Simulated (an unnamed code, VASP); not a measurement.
**AlB2N3 in VASP and in the unnamed code**

```
Al B N
1.0
    -1.53942    1.53942    6.53119
     1.53942   -1.53942    6.53119
     1.53942    1.53942   -6.53119
Al B N
1 2 3
Direct
  0.50000 0.50000 0.00000
  0.83333 0.83333 0.00000
  0.16667 0.16667 0.00000
  0.00000 0.00000 0.00000
  0.66667 0.66667 0.00000
  0.33333 0.33333 0.00000
```

Alike in both runs: task single point; functional PBE; k mesh 8 × 8 × 8; occupations gaussian, width 0.1 eV; collinear spin.

|  | VASP | unnamed code |
| --- | --- | --- |
| version | VASP 6.6.1 | unnamed code |
| potentials or method | VASP PAW PBE potentials, release 64 (Al, B, N) | scalar-relativistic, plane waves, PAW |
| plane-wave cutoff (eV) | 600 | 420 |
| valence electrons in the cell | 24 | 24 |

```tsv
	VASP	unnamed code	unnamed code less VASP
gap on the k mesh at the Fermi level (eV)	none	none	-
rms of the force components (eV/Å)	0.373	0.373	+0.0003
net moment per atom (μB)	0.00	0.00	0.000
```

Atom by atom the forces differ by 0.001 eV/Å (rms over components). A gap of «none» marks a metal or a gap that the smearing closes. The functional is the same, so the differences come from potentials, cutoffs and numerics. The unnamed code's warnings: seeded moment not kept.

The k mesh is coarse, so the values compare programs but aren't converged.

Cost of the runs:

- unnamed code: 16 s of wall time on 1 thread of an Arm Neoverse V1, started by `dft run input.yaml --threads 1 --pin off --max-ram 2560MiB --backend cpu --events-out ev --progress --plain --runs-dir out`.

Each time is that of a single run on a host shared with other jobs, which can slow it. A time includes anything else that the run computed. The unnamed code was a development build. These times show the scale of the cost.
